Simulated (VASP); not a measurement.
# WS2 (R3m) in VASP: single point with PBEsol

Aim: the single point of WS2 with PBEsol.

Program: VASP 6.6.1. These are calculated values, not measurements. Logs are shortened: lines on timing, memory, paths and dates and some standing lists are left out, and cuts for length are marked.

## Step 1: The cell of the first run

Symmetry: R3m, No. 160, trigonal system. The conventional cell has a = 3.148 Å, b = 3.148 Å, c = 19.141 Å, α = 90.00°, β = 90.00°, γ = 120.00°. Within 3.2 Å of W (site symmetry 3m) lie 6 S at 2.40 Å and 6 W at 3.15 Å. S (site symmetry 3m) has 3 W at 2.40 Å and 7 S at 3.13 to 3.15 Å within 3.2 Å. Within 3.2 Å of S (site symmetry 3m) lie 3 W at 2.40 Å and 7 S at 3.13 to 3.15 Å.

## Step 2: Single point, PBEsol

The input, INCAR:

```
PREC = Accurate ; ENCUT = 500
EDIFF = 1E-6 ; ISMEAR = 0
SIGMA = 0.02 ; LREAL = F
LASPH = T ; NELM = 120
ALGO = Normal ; ISIF = 2
LWAVE = F ; LCHARG = F
GGA = PS ; NBANDS = 20
GGA_COMPAT = F
```

The input, KPOINTS:

```
regular mesh
0
Gamma
  6 6 6
```

The input, POSCAR:

```
WS2
1.0
    1.5737540497      0.9086073242      6.3803019369
   -1.5737540497      0.9086073242      6.3803019369
    0.0000000000     -1.8172146484      6.3803019369
W S
1 2
Direct
    0.9993283577      0.9993283577      0.9993283577
    0.5841284949      0.5841284949      0.5841284949
    0.7478431474      0.7478431474      0.7478431474
```

Potentials or basis: VASP PAW PBE potentials, release 64 (W_sv, S).

Command:

```
$ cat potpaw_PBE.64/W_sv/POTCAR potpaw_PBE.64/S/POTCAR > POTCAR
$ mpirun -np 1 vasp_std > vasp.out
```

OUTCAR:

```text
PREC = Accurate
   ENCUT = 500
   EDIFF = 1E-6
   ISMEAR = 0
   LREAL = F
   LASPH = T
   NELM = 120
   ISIF = 2
   GGA = PS

 ion  position               nearest neighbor table
   1  0.999  0.999  0.999-   3 2.40   3 2.40   3 2.40   2 2.40   2 2.40   2 2.40
   2  0.584  0.584  0.584-   1 2.40   1 2.40   1 2.40
   3  0.748  0.748  0.748-   1 2.40   1 2.40   1 2.40

  LATTYP: Found a trigonal (rhomboedric) cell.
 ALAT       =     6.6340426502
 COS(alpha) =     0.8874495597

  Lattice vectors:

 A1 = (   1.5737540497,   0.9086073242,   6.3803019369)
 A2 = (  -1.5737540497,   0.9086073242,   6.3803019369)
 A3 = (   0.0000000000,  -1.8172146484,   6.3803019369)

Analysis of symmetry for initial positions (statically):
=====================================================================
 Subroutine PRICEL returns:
 Original cell was already a primitive cell.

 Routine SETGRP: Setting up the symmetry group for a
 trigonal (rhombohedral) supercell.

 Subroutine GETGRP returns: Found  6 space group operations
 (whereof  6 operations were pure point group operations)
 out of a pool of 12 trial point group operations.

The static configuration has the point symmetry C_3v.

Analysis of symmetry for dynamics (positions and initial velocities):
=====================================================================
 Subroutine PRICEL returns:
 Original cell was already a primitive cell.

 Routine SETGRP: Setting up the symmetry group for a
 trigonal (rhombohedral) supercell.

 Subroutine GETGRP returns: Found  6 space group operations
 (whereof  6 operations were pure point group operations)
 out of a pool of 12 trial point group operations.

The dynamic configuration has the point symmetry C_3v.

 Subroutine INISYM returns: Found  6 space group operations
 (whereof  6 operations are pure point group operations),
 and found     1 'primitive' translations

----------------------------------------------------------------------------------------

                                     Primitive cell

  volume of cell :      54.7401

  direct lattice vectors                    reciprocal lattice vectors
     1.573754050  0.908607324  6.380301937     0.317711653  0.183430908  0.052244131
    -1.573754050  0.908607324  6.380301937    -0.317711653  0.183430908  0.052244131
     0.000000000 -1.817214648  6.380301937     0.000000000 -0.366861816  0.052244131

  length of vectors
     6.634042650  6.634042650  6.634042650     0.370563141  0.370563141  0.370563141

  position of ions in fractional coordinates (direct lattice)
     0.999328358  0.999328358  0.999328358
     0.584128495  0.584128495  0.584128495
     0.747843147  0.747843147  0.747843147

  ion indices of the primitive-cell ions
   primitive index   ion index
                 1           1
                 2           2
                 3           3

----------------------------------------------------------------------------------------

 KPOINTS: regular mesh

Automatic generation of k-mesh.
 Grid dimensions read from file:
 generate k-points for:    6    6    6

 Generating k-lattice:

  Cartesian coordinates                     Fractional coordinates (reciprocal lattice)
     0.052951942  0.030571818  0.008707355     0.166666667 -0.000000000  0.000000000
    -0.052951942  0.030571818  0.008707355    -0.000000000  0.166666667  0.000000000
     0.000000000 -0.061143636  0.008707355     0.000000000  0.000000000  0.166666667

  Length of vectors
     0.061760524  0.061760524  0.061760524

  Shift w.r.t. Gamma in fractional coordinates (k-lattice)
     0.000000000  0.000000000  0.000000000

 Subroutine IBZKPT returns following result:
 ===========================================

 Found     32 irreducible k-points:

 Following reciprocal coordinates:
            Coordinates               Weight
  0.000000  0.000000  0.000000      1.000000
  0.166667 -0.000000  0.000000      6.000000
  0.333333  0.000000  0.000000      6.000000
  0.500000  0.000000  0.000000      3.000000
  0.166667  0.166667 -0.000000      6.000000
  0.333333  0.166667 -0.000000     12.000000
[... 16 lines left out ...]
  0.500000  0.500000  0.166667      6.000000
 -0.333333  0.500000  0.166667     12.000000
 [... further k-points ...]
   k-points           NKPTS =     32   k-points in BZ     NKDIM =     32   number of bands    NBANDS=     20
   number of dos      NEDOS =    301   number of ions     NIONS =      3
   total plane-waves  NPLWV = 110592
   dimension x,y,z NGX =    48 NGY =   48 NGZ =   48
   dimension x,y,z NGXF=    96 NGYF=   96 NGZF=   96
   ions per type =               1   2
   NGX,Y,Z   is equivalent  to a cutoff of  12.03, 12.03, 12.03 a.u.
   NGXF,Y,Z  is equivalent  to a cutoff of  24.06, 24.06, 24.06 a.u.
 SYSTEM =  unknown system
   PREC   = accura    normal or accurate (medium, high low for compatibility)
   ISTART =      0    job   : 0-new  1-cont  2-samecut
   ICHARG =      2    charge: 1-file 2-atom 10-const
   ISPIN  =      1    spin polarized calculation?
   LNONCOLLINEAR =      F non collinear calculations
   LSORBIT =      F    spin-orbit coupling
   LASPH  =      T    aspherical Exc in radial PAW
   ENCUT  =  500.0 eV  36.75 Ry    6.06 a.u.  12.10 12.10 12.10*2*pi/ulx,y,z
   NELM   =    120;   NELMIN=  2; NELMDL= -5     # of ELM steps
   EDIFF  = 0.1E-05   stopping-criterion for ELM
   LREAL  =      F    real-space projection
   EDIFFG = 0.1E-04   stopping-criterion for IOM
   NSW    =      0    number of steps for IOM
   IBRION =     -1    ionic relax: 0-MD 1-quasi-New 2-CG
   NFREE  =      0    steps in history (QN), initial steepest desc. (CG)
   ISIF   =      2    stress and relaxation
   ISYM   =      2    0-nonsym 1-usesym 2-fastsym
   POTIM  = 0.5000    time-step for ionic-motion
   TEBEG  =    0.0;   TEEND  =   0.0 temperature during run
   PSTRESS=    0.0 pullay stress
   NELECT =      26.0000    total number of electrons
   NUPDOWN=      -1.0000    fix difference up-down
   EMIN   =  10.00;   EMAX   =-10.00  energy-range for DOS
   EFERMI =   0.00;   METHOD = LEGACY
   ISMEAR =     0;   SIGMA  =   0.02  broadening in eV -4-tet -1-fermi 0-gaus
   EFERMI_NEDOS =   21; number of points for ismear=-14 and -15
   IALGO  =     38    algorithm
   IMIX   =      4    mixing-type and parameters
     AMIX     =   0.40;   BMIX     =  1.00
     AMIX_MAG =   1.60;   BMIX_MAG =  1.00
  volume/ion in A,a.u.               =      18.25       123.13
  Fermi-wavevector in a.u.,A,eV,Ry     =   1.277313  2.413772 22.198302  1.631529
  Thomas-Fermi vector in A             =   2.409920
   LORBIT       =      0    0 simple, 1 ext, 2 COOP (PROOUT), +10 PAW based schemes
   GGA     = PS    functional components
   LHFCALC =     F    Hartree Fock is set to
   AEXX    =    0.0000 exact exchange contribution
   IVDW    =     0    specifies the selected vdW correction
   LEPSILON=     F    determine dielectric tensor
   LRPA    =     F    only Hartree local field effects (RPA)
 non-spin polarized calculation
 Gauss-broadening in eV      SIGMA  =   0.02
  energy-cutoff  :      500.00
  volume of cell :       54.74
 maximum number of plane-waves:      1412
   NGX = 25   NGY = 25   NGZ = 25

 number of electron      25.9999999 magnetization

 Free energy of the ion-electron system (eV)
  ---------------------------------------------------
  ext. energy  EPLUGINS =         0.00000000
  ---------------------------------------------------
  free energy    TOTEN  =       -25.27120730 eV

  energy without entropy =      -25.27120730  energy(sigma->0) =      -25.27120730

 E-fermi :   7.1048     XC(G=0): -10.8971

 val. band max:        6.8900914161   @ k =   0.5000   0.5000   0.5000
 cond. band min:       8.0618337358   @ k =  -0.1667   0.1667   0.0000
 fundamental gap:      1.1717423197
 Fermi energy:         7.1048458895

 k-point     1 :       0.0000    0.0000    0.0000
  band No.  band energies     occupation
      1     -67.5246      2.00000
      2     -31.8058      2.00000
      3     -31.6077      2.00000
      4     -31.6077      2.00000
      5      -8.5910      2.00000
      6      -6.6839      2.00000
[... 12 lines left out ...]
     19      14.8684      0.00000
     20      14.9711      0.00000

 k-point     2 :       0.1667   -0.0000    0.0000
  band No.  band energies     occupation
      1     -67.5197      2.00000
      2     -31.7882      2.00000
      3     -31.7043      2.00000
      4     -31.6301      2.00000
      5      -8.1212      2.00000
      6      -6.5365      2.00000
[... 12 lines left out ...]
     19      15.3071      0.00000
     20      16.0757      0.00000

 k-point     3 :       0.3333    0.0000    0.0000
  band No.  band energies     occupation
      1     -67.5098      2.00000
      2     -31.8927      2.00000
      3     -31.7529      2.00000
      4     -31.6746      2.00000
      5      -7.0051      2.00000
      6      -6.1952      2.00000
[... 12 lines left out ...]
     19      14.2923      0.00000
     20      14.7558      0.00000

 k-point     4 :       0.5000    0.0000    0.0000
  band No.  band energies     occupation
      1     -67.5048      2.00000
      2     -31.9847      2.00000
      3     -31.7352      2.00000
      4     -31.6967      2.00000
      5      -6.2806      2.00000
      6      -5.9953      2.00000
[... 12 lines left out ...]
     19      13.5994      0.00000
     20      14.2830      0.00000

 k-point     5 :       0.1667    0.1667   -0.0000
  band No.  band energies     occupation
      1     -67.5197      2.00000
      2     -31.7882      2.00000
      3     -31.7043      2.00000
      4     -31.6301      2.00000
      5      -8.1098      2.00000
      6      -6.5583      2.00000
[... 12 lines left out ...]
     19      15.3211      0.00000
     20      15.9289      0.00000
[... 353 lines left out ...]
      6      -6.0297      2.00000
[... 12 lines left out ...]
     19      15.1538      0.00000
     20      15.2673      0.00000

 k-point    22 :      -0.1667    0.3333    0.1667
  band No.  band energies     occupation
      1     -67.5048      2.00000
      2     -31.9377      2.00000
      3     -31.7457      2.00000
      4     -31.7352      2.00000
      5      -6.3043      2.00000
      6      -5.9794      2.00000
[... 12 lines left out ...]
     19      14.7663      0.00000
     20      15.3717      0.00000

 k-point    23 :       0.5000    0.5000    0.1667
  band No.  band energies     occupation
      1     -67.5098      2.00000
      2     -31.8927      2.00000
      3     -31.7529      2.00000
      4     -31.6746      2.00000
      5      -6.9063      2.00000
      6      -6.3266      2.00000
[... 12 lines left out ...]
     19      14.1660      0.00000
     20      15.6944      0.00000

 k-point    24 :      -0.3333    0.5000    0.1667
  band No.  band energies     occupation
      1     -67.5048      2.00000
      2     -31.9377      2.00000
      3     -31.7457      2.00000
      4     -31.7352      2.00000
      5      -6.2385      2.00000
      6      -6.0520      2.00000
[... 12 lines left out ...]
     19      14.7051      0.00000
     20      15.2554      0.00000

 [... further k-points ...]

------------------------ aborting loop because EDIFF is reached ----------------------------------------

  FORCE on cell =-STRESS in cart. coord.  units (eV):
  Direction    XX          YY          ZZ          XY          YZ          ZX
  --------------------------------------------------------------------------------------
  -------------------------------------------------------------------------------------
  Total        0.0248958      0.0248958      0.0388639      0.0000000      0.0000000     -0.0000000
  in kB        0.7286705      0.7286705      1.1374994      0.0000000      0.0000000     -0.0000000
  external PRESSURE =       0.8649468 kB  Pullay stress =       0.0000000 kB

 VOLUME and BASIS-vectors are now :
 -----------------------------------------------------------------------------
  energy-cutoff  :      500.00
  volume of cell :       54.74
      direct lattice vectors                 reciprocal lattice vectors
     1.573754050  0.908607324  6.380301937     0.317711653  0.183430908  0.052244131
    -1.573754050  0.908607324  6.380301937    -0.317711653  0.183430908  0.052244131
     0.000000000 -1.817214648  6.380301937     0.000000000 -0.366861816  0.052244131

 POSITION                                       TOTAL-FORCE (eV/Angst)
 -----------------------------------------------------------------------------------
      0.00000      0.00000     19.12805         0.000000      0.000000     -0.000057
      0.00000      0.00000     11.18075         0.000000      0.000000     -0.024380
      0.00000      0.00000     14.31440         0.000000     -0.000000      0.024437
 -----------------------------------------------------------------------------------
    total drift:                                0.000000      0.000000     -0.000239

  FREE ENERGIE OF THE ION-ELECTRON SYSTEM (eV)
  ---------------------------------------------------
  free  energy   TOTEN  =       -25.2712072950 eV

  energy  without entropy=      -25.2712072950  energy(sigma->0) =      -25.27120730
```

It took 1.9 min on 1 thread of Intel Xeon 8481C, shared host; peak memory 0.31 GiB.

Results:

| Quantity | Value |
| --- | --- |
| Free energy | -25.2712 eV |
| Pressure | 0.1 GPa |
| Largest force | 0.024 eV/Å |
| Band gap on the k mesh | 1.17 eV (least direct gap 1.93 eV) |

Forces on the atoms (eV/Å):
```
W    0.000  0.000  0.000
S    0.000  0.000 -0.024
S    0.000  0.000  0.024
```

Levels at points of the mesh, in eV from the valence-band top:
```csv
k point,band 10,band 11,band 12,band 13,band 14,band 15,band 16,band 17
"(0.00, 0.00, 0.00)",-2.10,-2.10,-1.68,-1.11,2.44,2.44,2.69,2.69
"(0.50, 0.00, 0.00)",-3.98,-2.50,-1.65,-1.57,2.51,2.78,3.76,4.16
"(0.50, 0.50, 0.00)",-3.93,-2.97,-1.77,-1.42,2.48,2.93,3.37,4.51
"(0.50, 0.50, 0.50)",-3.37,-2.08,-2.08,0.00,2.50,2.50,2.60,2.60
```

Caveat: the PAW data sets were made with another functional, which shifts forces and pressure a little; spin-orbit coupling is left out, which moves the levels of the heavy elements. A k mesh can miss the band edges.
